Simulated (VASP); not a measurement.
Set up this calculation in VASP 6.6.1, as the native input.

* Task: single point
* Functional: PBE
* Potentials or basis: VASP PAW PBE potentials, release 64 (Sc_sv, As, Se)
* Cutoff: 500 eV
* k mesh: 3 × 3 × 3
* Occupations: gaussian, width 0.15 eV
* Spin: no spin polarisation
* Dipole correction: no
* Further INCAR settings: ALGO = Normal; EDIFF = 1e-06; NBANDS = 29

The structure of ScAsSe4 lies in POSCAR:

```
ScAsSe4
1.0
    0.0000000000      4.0190136251      4.0190136251
    4.0190136251      0.0000000000      4.0190136251
    4.0190136251      4.0190136251      0.0000000000
Sc As Se
1 1 4
Direct
    0.2500000000      0.2500000000      0.2500000000
    0.0000000000      0.0000000000      0.0000000000
    0.6273579126      0.1179262623      0.6273579126
    0.6273579126      0.6273579126      0.1179262623
    0.6273579126      0.6273579126      0.6273579126
    0.1179262623      0.6273579126      0.6273579126
```

The cell was generated, and may not be a known phase.

These files were run (other wordings do the same):

INCAR

```
SYSTEM = ScAsSe4
ALGO = Normal
EDIFF = 1E-6
ENCUT = 500
GGA = PE
GGA_COMPAT = .False.
ISIF = 2
ISMEAR = 0
LASPH = .True.
LCHARG = .False.
LREAL = .False.
LWAVE = .False.
NBANDS = 29
NELM = 120
PREC = Accurate
SIGMA = 0.15
```

KPOINTS

```
k-points
0
Gamma
  3 3 3
  0 0 0
```

Potentials or basis: VASP PAW PBE potentials, release 64 (Sc_sv, As, Se).

Command:

```sh
$ cat potpaw_PBE.64/Sc_sv/POTCAR potpaw_PBE.64/As/POTCAR potpaw_PBE.64/Se/POTCAR > POTCAR
$ mpirun -np 1 vasp_std > vasp.out
```

Results of the run:

- Pressure: -0.2 GPa
- Largest force: 0.004 eV/Å
- Band gap on the k mesh: zero (bands 20 and 21 overlap by 1.43 eV)

Caveat: the k points lie up to 0.45 Å⁻¹ apart, too coarse for converged energies and pressures of a metal.

Wall time 35 s on 1 thread of Intel Xeon 8259CL (shared host), peak memory 0.25 GiB.
